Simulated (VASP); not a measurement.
Wanted: the native input for a VASP 6.6.1 run.

| Item | Value |
| --- | --- |
| Task | single point |
| Functional | r2SCAN |
| Potentials or basis | VASP PAW PBE potentials, release 64 (Si, C) |
| Cutoff | 660 eV |
| k mesh | 10 × 10 × 10 |
| Occupations | fermi-dirac, width 0.0822 eV |
| Spin | no spin polarisation |
| Dipole correction | no |
| Further INCAR settings | ALGO = Normal; EDIFF = 1e-06; NBANDS = 11 |

Crystal: SiC.

```
CELL_PARAMETERS angstrom
0.00000 2.17955 2.17955
2.17955 0.00000 2.17955
2.17955 2.17955 0.00000
ATOMIC_POSITIONS crystal
Si 0.00000 0.00000 0.00000
C 0.25000 0.25000 0.25000
```

The input as run:

POSCAR

```
SiC
1.0
    0.0000000000      2.1795510000      2.1795510000
    2.1795510000      0.0000000000      2.1795510000
    2.1795510000      2.1795510000      0.0000000000
Si C
1 1
Direct
    0.0000000000      0.0000000000      0.0000000000
    0.2500000000      0.2500000000      0.2500000000
```

INCAR.step1

```
SYSTEM = SiC
  ALGO = Normal
  EDIFF = 1E-5
  ENCUT = 660
  GGA = PE
  GGA_COMPAT = .FALSE.
  ISMEAR = -1
  LASPH = .TRUE.
  LCHARG = .FALSE.
  LREAL = .FALSE.
  LWAVE = .TRUE.
  NBANDS = 11
  NELM = 120
  PREC = Accurate
  SIGMA = 0.0822
```

INCAR.step2

```
SYSTEM = SiC
  ALGO = Normal
  EDIFF = 1E-6
  ENCUT = 660
  GGA_COMPAT = .FALSE.
  ISIF = 2
  ISMEAR = -1
  ISTART = 1
  LASPH = .TRUE.
  LCHARG = .TRUE.
  LELF = .TRUE.
  LMIXTAU = .TRUE.
  LREAL = .FALSE.
  LVHAR = .TRUE.
  LWAVE = .FALSE.
  METAGGA = R2SCAN
  NBANDS = 11
  NELM = 120
  PREC = Accurate
  SIGMA = 0.0822
```

KPOINTS

```
k-points
0
G
  10 10 10
  0 0 0
```

Potentials or basis: VASP PAW PBE potentials, release 64 (Si, C).

Launch:

```console
$ cat potpaw_PBE.64/Si/POTCAR potpaw_PBE.64/C/POTCAR > POTCAR
$ cp INCAR.step1 INCAR
$ mpirun -np 1 vasp_std > vasp.out
$ cp INCAR.step2 INCAR
$ mpirun -np 1 vasp_std > vasp.out
```

It gave:

```yaml
Pressure: -0.8 GPa
Band_gap_on_the_k_mesh: 1.73 eV (least direct gap 5.06 eV)
```

Caveat: the PAW data sets were made with another functional, which shifts forces and pressure a little.

Run time: 70 s on 1 thread of Intel Xeon 8481C, on a shared host, peak memory 0.16 GiB.
